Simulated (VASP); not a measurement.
Here is a VASP 6.6.1 calculation.

Contents of INCAR:

```
SYSTEM = Sb
PREC = Accurate ; ENCUT = 400
EDIFF = 1E-8 ; ISMEAR = -1
SIGMA = 0.05 ; LREAL = .FALSE.
LASPH = .TRUE. ; NELM = 120
ALGO = Normal ; ISIF = 2
LWAVE = .FALSE. ; LCHARG = .FALSE.
GGA = PS ; LEFG = .TRUE.
NBANDS = 8 ; GGA_COMPAT = .FALSE.
```

File KPOINTS:

```
regular mesh
0
G
  12 12 12
  0 0 0
```

POSCAR

```
Sb
1.0
    0.0000000000      2.3050000000      2.2358500000
    2.3050000000      0.0000000000      2.2358500000
    2.3050000000      2.3050000000      0.0000000000
Sb
1
Direct
    0.0000000000      0.0000000000      0.0000000000
```

Potentials or basis: VASP PAW PBE potentials, release 64 (Sb).

Launch:

```bash
$ cat potpaw_PBE.64/Sb/POTCAR > POTCAR
$ mpirun -np 1 vasp_std > vasp.out
```

(1) Estimate the band gap on the k mesh.

(2) What does it give for the pressure?

Answers

(1) zero (an odd number of electrons rules out a gap without spin polarisation).

(2) 8.3 GPa.

Caveat: the cell differs from its parent crystal (zz strain of -3 %); the cell stands under pressure; without QUAD_EFG the Cq values of the log hold for a quadrupole moment of 1 mb, not for the nuclei; the PAW data sets were made with another functional, which shifts forces and pressure a little; spin-orbit coupling is left out, which moves the levels of the heavy elements; an odd number of electrons without spin polarisation forces a metal; a magnetic or distorted state may lie lower.

Timing: the VASP run behind this took 15 s (wall time) on one MPI rank of Intel Xeon 8481C. The host was shared, so the time is rough.
